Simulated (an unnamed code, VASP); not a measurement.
## BeTe: VASP beside the unnamed code

INCAR

```
  PREC = Accurate
  ENCUT = 600
  EDIFF = 1E-6
  ISMEAR = 0
  SIGMA = 0.1
  LREAL = False
  LASPH = True
  NELM = 120
  ALGO = Normal
  ISIF = 2
  LWAVE = False
  LCHARG = False
  GGA = CA
  NBANDS = 11
  GGA_COMPAT = False
```

Contents of KPOINTS:

```
Automatic mesh
0
Gamma
  6 6 6
```

POSCAR

```
BeTe
1.0
    0.0000000000      2.8100000000      2.8100000000
    2.8100000000      0.0000000000      2.8100000000
    2.8100000000      2.8100000000      0.0000000000
Be Te
1 1
Direct
    0.0000000000      0.0000000000      0.0000000000
    0.2500000000      0.2500000000      0.2500000000
```

Input for the unnamed code:

```yaml
crystal:
  lattice:
    - [0.0, 2.81, 2.81]
    - [2.81, 0.0, 2.81]
    - [2.81, 2.81, 0.0]
  atoms:
    - { symbol: Be, position: [0.0, 0.0, 0.0] }
    - { symbol: Te, position: [0.25, 0.25, 0.25] }
basis:
  ecutwfc: 420
kpoints:
  mp_grid: { grid: [6, 6, 6] }
hamiltonian:
  xc: lda
  pseudopotentials: { kind: paw, paw: { folder: soft_1 } }
scf:
  occupations: { method: gaussian, width: 0.1 }
output:
  forces: true
  stress: true
  eigenvalues: true
```

Alike in both runs: task single point; functional LDA; k mesh 6 × 6 × 6; occupations gaussian, width 0.1 eV; no spin polarisation.

|  | VASP | unnamed code |
| --- | --- | --- |
| version | VASP 6.6.1 | unnamed code |
| potentials or method | VASP PAW LDA potentials, release 64 (Be, Te), cutoff 600 eV | scalar-relativistic, plane waves, PAW |
| valence electrons in the cell | 8 | 18 |

|  | VASP | unnamed code | unnamed code less VASP |
| --- | --- | --- | --- |
| gap on the k mesh at the Fermi level (eV) | 1.85 | 1.87 | +0.018 |
| least direct gap on the mesh (eV) | 3.58 | 3.61 | +0.035 |
| pressure (GPa) | -1.8 | -2.0 | -0.24 |

LDA's correlation is that of Perdew and Zunger in VASP and of Perdew and Wang (1992) in the unnamed code. VASP's potentials hold 8 valence electrons a cell and the unnamed code's 18, so a difference there can come from the potentials and not from the codes.

Spin-orbit coupling is off throughout.

Time and hardware:

- unnamed code: 0.57 s of wall time on 2 threads of an AMD EPYC 7R13 (Zen 3), started by `dft run input.yaml --threads 2 --pin off --max-ram 32768MiB --backend cpu --events-out ev --progress --plain --runs-dir out`.

Each time is that of a single run on a shared host, so it is rough. A run may also have computed things that aren't shown. The unnamed code was a development build. These times show the scale of the cost.
